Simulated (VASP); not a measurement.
# Ho4S in VASP: further runs

Runs on Ho4S. Level: PBE. Tasks: single point, relaxation of cell and atoms.

Everything below comes from runs of VASP 6.6.1. Logs are shortened: lines on timing, memory, paths and dates and some standing lists are left out, and cuts for length are marked.

## (1) The cell of the first run

The typed cell holds 10 atoms: a = 3.655 Å, b = 3.655 Å, c = 23.968 Å, α = 89.97°, β = 90.02°, γ = 119.97°.

## (2) Single point, PBE

The input, INCAR:

```
  PREC = Accurate
  ENCUT = 500
  EDIFF = 1E-6
  ISMEAR = 0
  SIGMA = 0.2
  LREAL = False
  LASPH = True
  NELM = 200
  ALGO = Normal
  ISIF = 2
  LWAVE = False
  LCHARG = False
  GGA = PE
  NBANDS = 53
  GGA_COMPAT = False
  LMAXMIX = 6
```

The input, KPOINTS:

```
regular mesh
0
Gamma
  6 6 1
```

The input, POSCAR:

```
Ho4S
1.0
    3.6547091453      0.0010265977     -0.0006269981
   -1.8264267271      3.1654254334      0.0008529265
   -0.0036778065      0.0042663289     23.9684735581
Ho S
8 2
Direct
    0.3337849098      0.6696147383      0.4280730224
    0.3328534746      0.6643872997      0.9280476224
    0.3318508082      0.6653746760      0.1921278038
    0.3345886226      0.6676151456      0.6920940103
    0.6654678414      0.3304855732      0.0719369610
    0.6679423003      0.3360205978      0.5719619024
    0.6658083648      0.3338387754      0.3079027761
    0.6677151313      0.3325068888      0.8078529241
    1.0009429126      0.0028304173      0.5000048307
   -0.0009543655     -0.0026741123      0.9999981470
```

Potentials or basis: VASP PAW PBE potentials, release 64 (Ho_3, S), 4f in core.

The run is started by

```sh
> cat potpaw_PBE.64/Ho_3/POTCAR potpaw_PBE.64/S/POTCAR > POTCAR
> mpirun -np 1 vasp_std > vasp.out
```

OUTCAR:

```text
PREC = Accurate
   ENCUT = 500
   EDIFF = 1E-6
   ISMEAR = 0
   LREAL = False
   LASPH = True
   NELM = 200
   ISIF = 2
   GGA = PE

 ion  position               nearest neighbor table
   1  0.334  0.670  0.428-   9 2.72   9 2.73   9 2.73   7 3.57   7 3.57   7 3.57
   2  0.333  0.664  0.928-  10 2.72  10 2.73  10 2.73   8 3.57   8 3.57   8 3.57
   3  0.332  0.665  0.192-   7 3.48   7 3.49   7 3.49   5 3.57   5 3.57   5 3.57
   4  0.335  0.668  0.692-   8 3.48   8 3.49   8 3.49   6 3.57   6 3.57   6 3.57
   5  0.665  0.330  0.072-  10 2.72  10 2.73  10 2.73   3 3.57   3 3.57   3 3.57
   6  0.668  0.336  0.572-   9 2.72   9 2.73   9 2.73   4 3.57   4 3.57   4 3.57
   7  0.666  0.334  0.308-   3 3.48   3 3.49   3 3.49   1 3.57   1 3.57   1 3.57
   8  0.668  0.333  0.808-   4 3.48   4 3.49   4 3.49   2 3.57   2 3.57   2 3.57
   9  0.001  0.003  0.500-   1 2.72   6 2.72   1 2.73   6 2.73   6 2.73   1 2.73
  10  0.999  0.997  1.000-   2 2.72   5 2.72   5 2.73   5 2.73   2 2.73   2 2.73

  LATTYP: Found a triclinic cell.
 ALAT       =     3.6545524338
 B/A-ratio  =     1.0000429353
 C/A-ratio  =     6.5585251968
 COS(alpha) =     0.0003249524
 COS(beta)  =     0.0004642477
 COS(gamma) =     0.4995242641

  Lattice vectors:

 A1 = (  -1.8264267271,   3.1654254334,   0.0008529265)
 A2 = (  -3.6547091453,  -0.0010265977,   0.0006269981)
 A3 = (  -0.0036778065,   0.0042663289,  23.9684735581)

Analysis of symmetry for initial positions (statically):
=====================================================================
 Subroutine PRICEL returns:
 Original cell was already a primitive cell.

 Routine SETGRP: Setting up the symmetry group for a
 triclinic supercell.

 Subroutine GETGRP returns: Found  1 space group operations
 (whereof  1 operations were pure point group operations)
 out of a pool of  2 trial point group operations.

The static configuration has the point symmetry C_1 .

Analysis of symmetry for dynamics (positions and initial velocities):
=====================================================================
 Subroutine PRICEL returns:
 Original cell was already a primitive cell.

 Routine SETGRP: Setting up the symmetry group for a
 triclinic supercell.

 Subroutine GETGRP returns: Found  1 space group operations
 (whereof  1 operations were pure point group operations)
 out of a pool of  2 trial point group operations.

The dynamic configuration has the point symmetry C_1 .

 Subroutine INISYM returns: Found  1 space group operations
 (whereof  1 operations are pure point group operations),
 and found     1 'primitive' translations

----------------------------------------------------------------------------------------

                                     Primitive cell

  volume of cell :     277.3292

  direct lattice vectors                    reciprocal lattice vectors
     3.654709145  0.001026598 -0.000626998     0.273575248  0.157850862  0.000013881
    -1.826426727  3.165425433  0.000852927    -0.000088734  0.315862118 -0.000056236
    -0.003677807  0.004266329 23.968473558     0.000007160 -0.000007111  0.041721474

  length of vectors
     3.654709343  3.654552434 23.968474220     0.315848557  0.315862135  0.041721476

  position of ions in fractional coordinates (direct lattice)
     0.333784910  0.669614738  0.428073022
     0.332853475  0.664387300  0.928047622
     0.331850808  0.665374676  0.192127804
     0.334588623  0.667615146  0.692094010
     0.665467841  0.330485573  0.071936961
     0.667942300  0.336020598  0.571961902
     0.665808365  0.333838775  0.307902776
     0.667715131  0.332506889  0.807852924
     0.000942913  0.002830417  0.500004831
     0.999045634  0.997325888  0.999998147

[... 37 lines left out ...]
|           W    W   A  A   R    R  NN   N  II  NN   N  G    G  !!!           |
|           W    W  A    A  R    R  N N  N  II  N N  N  G       !!!           |
|           W WW W  AAAAAA  RRRRR   N  N N  II  N  N N  G  GGG   !            |
|           WW  WW  A    A  R   R   N   NN  II  N   NN  G    G                |
|           W    W  A    A  R    R  N    N  II  N    N   GGGG   !!!           |
|                                                                             |
|     Your reciprocal lattice and k-lattice belong to different lattice       |
|     classes:                                                                |
|                                                                             |
|        The reciprocal lattice is base-centered monoclinic,                  |
|        whereas your k-lattice is triclinic.                                 |
|                                                                             |
|     Results are often still useful ...                                      |
|                                                                             |
 -----------------------------------------------------------------------------

[... 26 lines left out ...]
   ISTART =      0    job   : 0-new  1-cont  2-samecut
   ICHARG =      2    charge: 1-file 2-atom 10-const
   ISPIN  =      1    spin polarized calculation?
   LNONCOLLINEAR =      F non collinear calculations
   LSORBIT =      F    spin-orbit coupling
   LASPH  =      T    aspherical Exc in radial PAW
   ENCUT  =  500.0 eV  36.75 Ry    6.06 a.u.   6.66  6.66 43.70*2*pi/ulx,y,z
   NELM   =    200;   NELMIN=  2; NELMDL= -5     # of ELM steps
   EDIFF  = 0.1E-05   stopping-criterion for ELM
   LREAL  =      F    real-space projection
   EDIFFG = 0.1E-04   stopping-criterion for IOM
   NSW    =      0    number of steps for IOM
   IBRION =     -1    ionic relax: 0-MD 1-quasi-New 2-CG
   NFREE  =      0    steps in history (QN), initial steepest desc. (CG)
   ISIF   =      2    stress and relaxation
   ISYM   =      2    0-nonsym 1-usesym 2-fastsym
   POTIM  = 0.5000    time-step for ionic-motion
   TEBEG  =    0.0;   TEEND  =   0.0 temperature during run
   PSTRESS=    0.0 pullay stress
   NELECT =      84.0000    total number of electrons
   NUPDOWN=      -1.0000    fix difference up-down
   EMIN   =  10.00;   EMAX   =-10.00  energy-range for DOS
   EFERMI =   0.00;   METHOD = LEGACY
   ISMEAR =     0;   SIGMA  =   0.20  broadening in eV -4-tet -1-fermi 0-gaus
   EFERMI_NEDOS =   21; number of points for ismear=-14 and -15
   IALGO  =     38    algorithm
   IMIX   =      4    mixing-type and parameters
     AMIX     =   0.40;   BMIX     =  1.00
     AMIX_MAG =   1.60;   BMIX_MAG =  1.00
  volume/ion in A,a.u.               =      27.73       187.15
  Fermi-wavevector in a.u.,A,eV,Ry     =   1.099435  2.077630 16.446128  1.208756
  Thomas-Fermi vector in A             =   2.235829
   LORBIT       =      0    0 simple, 1 ext, 2 COOP (PROOUT), +10 PAW based schemes
   GGA     = PE    functional components
   LHFCALC =     F    Hartree Fock is set to
   AEXX    =    0.0000 exact exchange contribution
   IVDW    =     0    specifies the selected vdW correction
   LEPSILON=     F    determine dielectric tensor
   LRPA    =     F    only Hartree local field effects (RPA)
 non-spin polarized calculation
 Gauss-broadening in eV      SIGMA  =   0.20
  energy-cutoff  :      500.00
  volume of cell :      277.33
 maximum number of plane-waves:      7091
 NGX is ok and might be reduce to    28

 number of electron      83.9999995 magnetization

 Free energy of the ion-electron system (eV)
  ---------------------------------------------------
  ext. energy  EPLUGINS =         0.00000000
  ---------------------------------------------------
  free energy    TOTEN  =       -52.03251811 eV

  energy without entropy =      -51.79582979  energy(sigma->0) =      -51.91417395

 E-fermi :   3.7350     XC(G=0):  -9.9945

 val. band max:        3.7216372124   @ k =   0.5000   0.3333   0.0000
 cond. band min:       3.7522784826   @ k =   0.3333   0.3333   0.0000
 fundamental gap:      0.0306412703
 Fermi energy:         3.7349968734

 k-point     1 :       0.0000    0.0000    0.0000
  band No.  band energies     occupation
      1     -20.7250      2.00000
      2     -20.7004      2.00000
      3     -20.5904      2.00000
      4     -20.5323      2.00000
      5     -20.3657      2.00000
      6     -20.3191      2.00000
[... 1109 lines left out ...]
     52       5.5346      0.00000
     53       5.7005      0.00000

------------------------ aborting loop because EDIFF is reached ----------------------------------------

  FORCE on cell =-STRESS in cart. coord.  units (eV):
  Direction    XX          YY          ZZ          XY          YZ          ZX
  --------------------------------------------------------------------------------------
  -------------------------------------------------------------------------------------
  Total        1.0975135      1.0671577      0.7499729     -0.0319843     -0.0081460      0.0027428
  in kB        6.3405192      6.1651485      4.3327190     -0.1847786     -0.0470609      0.0158455
  external PRESSURE =       5.6127956 kB  Pullay stress =       0.0000000 kB

 VOLUME and BASIS-vectors are now :
 -----------------------------------------------------------------------------
  energy-cutoff  :      500.00
  volume of cell :      277.33
      direct lattice vectors                 reciprocal lattice vectors
     3.654709145  0.001026598 -0.000626998     0.273575248  0.157850862  0.000013881
    -1.826426727  3.165425433  0.000852927    -0.000088734  0.315862118 -0.000056236
    -0.003677807  0.004266329 23.968473558     0.000007160 -0.000007111  0.041721474

 POSITION                                       TOTAL-FORCE (eV/Angst)
 -----------------------------------------------------------------------------------
     -0.00469      2.12178     10.26062         0.005332     -0.004508     -0.010834
     -0.00039      2.10737     22.24424        -0.001749     -0.000563     -0.008354
     -0.00315      2.10735      4.60537         0.000439      0.002177      0.003801
      0.00093      2.11658     16.58880        -0.001125     -0.000522      0.005479
      1.82822      1.04712      1.72408        -0.000284      0.003152      0.011107
      1.82531      1.06677     13.70892        -0.001854     -0.002460      0.005306
      1.82247      1.05874      7.37983         0.002189     -0.000410     -0.005373
      1.83003      1.05666     19.36287        -0.002674      0.001074     -0.001850
     -0.00356      0.01109     11.98435        -0.001908     -0.000455      0.001487
      1.82600      3.16225     23.96865         0.001634      0.002516     -0.000769
 -----------------------------------------------------------------------------------
    total drift:                                0.000004     -0.000029     -0.000352

  FREE ENERGIE OF THE ION-ELECTRON SYSTEM (eV)
  ---------------------------------------------------
  free  energy   TOTEN  =       -52.0325181066 eV

  energy  without entropy=      -51.7958297902  energy(sigma->0) =      -51.91417395
```

Run time: 9.4 min. Hardware: 1 thread of Intel Xeon Platinum 8488C (Sapphire Rapids), shared host; peak memory 0.48 GiB.

Results:

```yaml
Free_energy: -52.0325 eV
Pressure: 0.6 GPa
Largest_force: 0.013 eV/Å
Band_gap_on_the_k_mesh: zero (bands 42 and 43 overlap by 0.89 eV)
```

Forces on the atoms (eV/Å):
```
Ho   0.005 -0.005 -0.011
Ho  -0.002 -0.001 -0.008
Ho   0.000  0.002  0.004
Ho  -0.001 -0.001  0.005
Ho   0.000  0.003  0.011
Ho  -0.002 -0.002  0.005
Ho   0.002  0.000 -0.005
Ho  -0.003  0.001 -0.002
S   -0.002  0.000  0.001
S    0.002  0.003 -0.001
```

Levels at points of the mesh, in eV from the Fermi level:
```csv
k point,band 38,band 39,band 40,band 41,band 42,band 43,band 44,band 45,band 46,band 47
"(0.00, 0.00, 0.00)",-1.71,-0.27,-0.18,0.55,0.73,1.26,1.29,1.30,1.35,1.36
"(0.50, 0.00, 0.00)",-1.47,-0.64,-0.43,-0.31,-0.17,-0.16,-0.11,0.53,0.70,0.70
"(0.00, 0.50, 0.00)",-1.47,-0.64,-0.43,-0.31,-0.17,-0.16,-0.11,0.53,0.69,0.70
"(0.50, 0.50, 0.00)",-1.47,-0.64,-0.43,-0.31,-0.17,-0.16,-0.11,0.54,0.70,0.71
```

Caveat: spin-orbit coupling is left out, which moves the levels of the heavy elements; the 4f electrons are frozen in the core, so they carry no moment and show no levels; the run has no spin polarisation.

## (3) Relaxation of cell and atoms, PBE

This run uses another cell than the first one: it holds 5 atoms, not 10.

The input, INCAR:

```
SYSTEM = Ho4S
PREC = Accurate
ENCUT = 500
EDIFF = 1E-7
ISMEAR = 0
SIGMA = 0.2
LREAL = .False.
LASPH = .True.
NELM = 200
ALGO = Normal
ISIF = 3
LWAVE = .False.
LCHARG = .False.
GGA = PE
IBRION = 2
NSW = 36
EDIFFG = -0.08
GGA_COMPAT = .False.
NELMIN = 4
LMAXMIX = 6
```

The input, KPOINTS:

```
regular mesh
0
Gamma
  5 5 2
  0 0 0
```

The input, POSCAR:

```
Ho4S
1.0
    3.4022465100      0.0000000000      0.0000000000
   -1.7011232500      2.9464319100      0.0000000000
    0.0000000000      0.0000000000     10.9398603100
Ho S
4 1
Direct
    0.3333333300      0.6666666700      0.8658552800
    0.3333333300      0.6666666700      0.3767953500
    0.6666666700      0.3333333300      0.1341447200
    0.6666666700      0.3333333300      0.6232046500
    0.0000000000      0.0000000000      0.0000000000
```

Potentials or basis: VASP PAW PBE potentials, release 64 (Ho_3, S), 4f in core.

The run is started by

```sh
> cat potpaw_PBE.64/Ho_3/POTCAR potpaw_PBE.64/S/POTCAR > POTCAR
> mpirun -np 1 vasp_std > vasp.out
```

Run time: 2 min. Hardware: 1 thread of Intel Xeon 6975P-C (Granite Rapids), shared host; peak memory 0.26 GiB.

Results (log left out):

```
Free energy                           : -25.9893 eV
Relaxed volume                        : 28.12 Å³/atom
Relaxed cell                          : a = 3.673 Å, b = 3.673 Å, c = 12.038 Å, α = 90.00°, β = 90.00°, γ = 120.00°
Space group after relaxing (to 0.1 Å) : P-3m1 (No. 164)
Energy gained by relaxing             : 427.2 meV/atom
Ionic steps                           : 7
Pressure after relaxing               : -0.1 GPa
Largest force after relaxing          : 0.067 eV/Å
Band gap on the k mesh                : zero (bands 21 and 22 overlap by 0.79 eV)
```

Forces in eV/Å, atoms in the order of the input:
```
Ho   0.000  0.000 -0.067
Ho   0.000  0.000  0.067
Ho   0.000  0.000  0.067
Ho   0.000  0.000 -0.067
S    0.000  0.000  0.000
```

Stress tensor (GPa, compression positive):
```
 0.04  0.00  0.00
 0.00  0.04  0.00
 0.00  0.00 -0.32
```

The path:
| step | energy change (eV) | largest force (eV/Å) | pressure (GPa) | volume (Å³) |
| --- | --- | --- | --- | --- |
| 1 | 0.0000 | 2.6024 | 24.42 | 109.67 |
| 2 | -1.2294 | 0.4878 | -7.65 | 171.73 |
| 3 | -2.1136 | 0.3019 | -0.29 | 141.70 |
| 4 | -2.1138 | 0.3092 | -0.01 | 141.00 |
| 5 | -2.1245 | 0.2368 | 0.01 | 140.78 |
| 6 | -2.1319 | 0.1168 | 0.06 | 140.40 |
| 7 | -2.1361 | 0.0672 | -0.08 | 140.61 |

Final structure:
```
CELL_PARAMETERS angstrom
3.67257 0.00000 0.00000
-1.83629 3.18054 0.00000
0.00000 0.00000 12.03762
ATOMIC_POSITIONS crystal
Ho 0.33333 0.66667 0.85783
Ho 0.33333 0.66667 0.38284
Ho 0.66667 0.33333 0.14217
Ho 0.66667 0.33333 0.61716
S 0.00000 0.00000 0.00000
```

Levels at points of the mesh, in eV from the Fermi level:
| k point | band 18 | band 19 | band 20 | band 21 | band 22 | band 23 | band 24 | band 25 |
| --- | --- | --- | --- | --- | --- | --- | --- | --- |
| (0.00, 0.00, 0.00) | -2.92 | -1.91 | -0.23 | 0.52 | 1.30 | 1.30 | 1.74 | 1.80 |
| (0.00, 0.00, 0.50) | -3.36 | -1.65 | -0.19 | 0.74 | 1.22 | 1.35 | 1.35 | 1.67 |

Caveat: the k points lie up to 0.40 Å⁻¹ apart in the final cell, too coarse for converged energies and pressures of a metal; the volume moved by over 15 % at a fixed basis, so the end points are rough; spin-orbit coupling is left out, which moves the levels of the heavy elements; the 4f electrons are frozen in the core, so they carry no moment and show no levels; the run has no spin polarisation; the relaxation stopped at a loose force limit of 0.08 eV/Å, so its end isn't a converged minimum.

## (4) Single point, PBE

The input, INCAR:

```
ALGO = Normal ; EDIFF = 1E-6
ENCUT = 500 ; GGA = PE
GGA_COMPAT = False ; ISIF = 2
ISMEAR = 0 ; LASPH = True
LCHARG = False ; LMAXMIX = 6
LREAL = False ; LWAVE = False
NBANDS = 53 ; NELM = 200
PREC = Accurate ; SIGMA = 0.2
```

The input, KPOINTS:

```
k-points
0
Gamma
  6 6 1
```

The input, POSCAR:

```
Ho4S
1.0
    3.6588959605      0.0000000000      0.0000000000
   -1.8294479802      3.1686968516      0.0000000000
    0.0000000000      0.0000000000     23.9483280042
Ho S
8 2
Direct
    0.3333333333      0.6666666667      0.4281741955
    0.3333333333      0.6666666667      0.9281741955
    0.3333333333      0.6666666667      0.1921240573
    0.3333333333      0.6666666667      0.6921240573
    0.6666666667      0.3333333333      0.0718258045
    0.6666666667      0.3333333333      0.5718258045
    0.6666666667      0.3333333333      0.3078759427
    0.6666666667      0.3333333333      0.8078759427
    1.0000000000      0.0000000000      0.5000000000
    0.0000000000      0.0000000000      1.0000000000
```

The run is started by

```sh
> cat potpaw_PBE.64/Ho_3/POTCAR potpaw_PBE.64/S/POTCAR > POTCAR
> mpirun -np 1 vasp_std > vasp.out
```

It took 79 s on 1 thread of Intel Xeon 6975P-C (Granite Rapids), shared host; peak memory 0.39 GiB.

The run converged. Its results:

* Free energy: -52.0338 eV
* Pressure: 0.5 GPa
* Largest force: 0.024 eV/Å
* Band gap on the k mesh: zero (bands 42 and 43 overlap by 0.88 eV)

Forces in eV/Å, atoms in the order of the input:
```
Ho   0.000  0.000 -0.024
Ho   0.000  0.000 -0.024
Ho   0.000  0.000 -0.001
Ho   0.000  0.000 -0.001
Ho   0.000  0.000  0.024
Ho   0.000  0.000  0.024
Ho   0.000  0.000  0.001
Ho   0.000  0.000  0.001
S    0.000  0.000  0.000
S    0.000  0.000  0.000
```

Levels at points of the mesh, in eV from the Fermi level:
| k point | band 38 | band 39 | band 40 | band 41 | band 42 | band 43 | band 44 | band 45 | band 46 | band 47 |
| --- | --- | --- | --- | --- | --- | --- | --- | --- | --- | --- |
| (0.00, 0.00, 0.00) | -1.70 | -0.26 | -0.18 | 0.55 | 0.73 | 1.27 | 1.29 | 1.29 | 1.35 | 1.35 |
| (0.50, 0.00, 0.00) | -1.46 | -0.63 | -0.43 | -0.31 | -0.17 | -0.15 | -0.11 | 0.54 | 0.70 | 0.70 |

Caveat: spin-orbit coupling is left out, which moves the levels of the heavy elements; the 4f electrons are frozen in the core, so they carry no moment and show no levels; the run has no spin polarisation.

## (5) The runs side by side

| task | cell | k mesh | gap on the mesh (eV) | pressure (GPa) | largest force (eV/Å) |
| --- | --- | --- | --- | --- | --- |
| single point | a = 3.655, b = 3.655, c = 23.968 Å, angles 90.0, 90.0, 120.0°, 10 atoms, atomic positions A | 6 × 6 × 1 | none | 0.6 | 0.01 |
| relaxation of cell and atoms | relaxed from a = 3.402, b = 3.402, c = 10.940 Å, angles 90.0, 90.0, 120.0°, 5 atoms, atomic positions B | 5 × 5 × 2 | none | -0.1 | 0.07 |
| single point | a = 3.659, b = 3.659, c = 23.948 Å, angles 90.0, 90.0, 120.0°, 10 atoms, atomic positions C | 6 × 6 × 1 | none | 0.5 | 0.02 |

Alike in all rows: level PBE; potentials or basis VASP PAW PBE potentials, release 64 (Ho_3, S), 4f in core; no spin polarisation; cutoff (eV) 500; smearing gaussian 0.2 eV.

Caveats: some runs use coarse meshes; spin-orbit coupling is left out, which moves the levels of the heavy elements; the 4f electrons are frozen in the core, so they carry no moment and show no levels; the run has no spin polarisation; the volume moved by over 15 % at a fixed basis, so the end points are rough (at least some runs); the relaxation stopped at a loose force limit of 0.08 eV/Å, so its end isn't a converged minimum (at least some runs).

Absolute energies hang on the potentials; compare differences alone.

The gap in the log of VASP goes by the Fermi energy; the results here count the filled bands.